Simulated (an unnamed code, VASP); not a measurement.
**Two plane-wave programs on CdSe**

Contents of POSCAR:

```
CdSe
1.0
    4.3398318052      0.0000000000      0.0000000000
   -2.1699159026      3.7584045914      0.0000000000
    0.0000000000      0.0000000000      7.0784044757
Cd Se
2 2
Direct
    0.3333333333      0.6666666667     -0.0278686722
    0.6666666667      0.3333333333      0.4721313278
    0.3333333333      0.6666666667      0.4038686722
    0.6666666667      0.3333333333      0.9038686722
```

Contents of INCAR.step1:

```
SYSTEM = CdSe
ALGO = Normal ; EDIFF = 1E-4
ENCUT = 520 ; GGA = PE
ISMEAR = 0 ; LASPH = .TRUE.
LCHARG = .FALSE. ; LREAL = .FALSE.
LWAVE = .TRUE. ; NBANDS = 26
NELM = 60 ; PREC = Accurate
SIGMA = 0.01
```

File INCAR.step2:

```
SYSTEM = CdSe
ALGO = Normal ; EDIFF = 1E-7
ENCUT = 520 ; ISIF = 2
ISMEAR = 0 ; ISTART = 1
LASPH = .TRUE. ; LCHARG = .TRUE.
LELF = .TRUE. ; LMIXTAU = .TRUE.
LREAL = .FALSE. ; LVHAR = .TRUE.
LWAVE = .FALSE. ; METAGGA = R2SCAN
NBANDS = 26 ; NELM = 60
PREC = Accurate ; SIGMA = 0.01
```

File KPOINTS:

```
k-points
0
G
  9 9 6
  0 0 0
```

Input for the unnamed code:

```yaml
crystal:
  lattice:
    - [4.3398318052, 0.0, 0.0]
    - [-2.1699159026, 3.7584045914, 0.0]
    - [0.0, 0.0, 7.0784044757]
  atoms:
    - { symbol: Cd, position: [0.3333333333, 0.6666666667, -0.0278686722] }
    - { symbol: Cd, position: [0.6666666667, 0.3333333333, 0.4721313278] }
    - { symbol: Se, position: [0.3333333333, 0.6666666667, 0.4038686722] }
    - { symbol: Se, position: [0.6666666667, 0.3333333333, 0.9038686722] }
basis:
  ecutwfc: 600.0
  xc_grid: 2
kpoints:
  mp_grid: { grid: [9, 9, 6] }
hamiltonian:
  xc: r2scan
  pseudopotentials: { kind: paw, paw: { folder: soft_1 } }
scf:
  occupations: { method: fixed }
output:
  forces: true
  stress: true
  eigenvalues: true
  polarization: {}
```

Change from the starting cell: polar distortion scaled by 0.55.

Alike in both runs: task single point; functional r2SCAN; k mesh 9 × 9 × 6; no spin polarisation.

|  | VASP | unnamed code |
| --- | --- | --- |
| version | VASP 6.6.1 | unnamed code |
| potentials or method | VASP PAW PBE potentials, release 64 (Cd, Se) | scalar-relativistic, plane waves, PAW |
| plane-wave cutoff (eV) | 520 | 600 |
| occupations | gaussian, width 0.01 eV | fixed |
| valence electrons in the cell | 36 | 72 |

The unnamed code gave:

```
gap on the k mesh at the Fermi level (eV)                     : 1.31
least direct gap on the mesh (eV)                             : 1.31
pressure (GPa)                                                : 1.8
traceless stress, the component that is largest in VASP (GPa) : -4.27
rms of the force components (eV/Å)                            : 0.394
```

Q: Estimate VASP's values.

A: gap on the k mesh at the Fermi level (eV): 1.30; least direct gap on the mesh (eV): 1.30; pressure (GPa): 2.1; traceless stress, the component that is largest in VASP (GPa): -4.45; rms of the force components (eV/Å): 0.404.

VASP's potentials were made for PBE, not for r2SCAN. Atom by atom the forces differ by 0.010 eV/Å (rms over components). VASP's potentials hold 36 valence electrons a cell and the unnamed code's 72, so a difference there can come from the potentials and not from the codes.

How long it took:

|  | unnamed code | VASP |
| --- | --- | --- |
| wall time | 17 s | not given |
| run on | 4 threads | 1 core |
| processor | Intel Xeon 6975P-C (Granite Rapids) | AMD EPYC 9R45 (Zen 5) |
| launch command | `dft run input.yaml --threads 4 --pin off --max-ram 10240MiB --backend cpu --events-out ev --progress --plain --runs-dir out` | `mpirun -np 1 vasp_std > vasp.out` |

Each run was timed once on a shared host, so it is rough. A run may also have computed things that aren't shown. The unnamed code was a development build. These times show the scale of the cost.
